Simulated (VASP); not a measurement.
Runs of VASP 6.6.1 on AlN. The cell holds a slab with vacuum, 2 atoms: a = 3.051 Å, b = 3.051 Å, c = 15.000 Å, α = 90.00°, β = 90.00°, γ = 120.00°. 

```csv
task,level,cell,k mesh,cutoff (eV),grid for exact exchange (PRECFOCK),share of exact exchange,screening parameter,gap on the mesh (eV)
single point,HSE06,as given,6 × 6 × 1,520,Normal,0.25,0.2079 1/Å,(a)
relaxation of the atoms,PBEsol,atoms relaxed,9 × 9 × 1,520,-,-,-,3.15
single point,r2SCAN,as given,6 × 6 × 1,580,-,-,-,3.61
single point,PBEsol,as given,9 × 9 × 1,520,-,-,-,3.15
```

Alike in all rows: potentials or basis VASP PAW PBE potentials, release 64 (Al, N); no spin polarisation; smearing fermi-dirac 0.05 eV.

Q: Estimate the missing entries.

A: (a) 4.20.

Caveats: the relaxation stopped at its first step, so nothing moved (at least some runs).

A k mesh can miss the band edges.

Time and hardware: 4 timed runs behind this (inputs of 2 atoms) took 39 s to 4 min of wall time each, on one MPI rank of Intel Xeon 8259CL. The hosts were shared, so the times are rough.
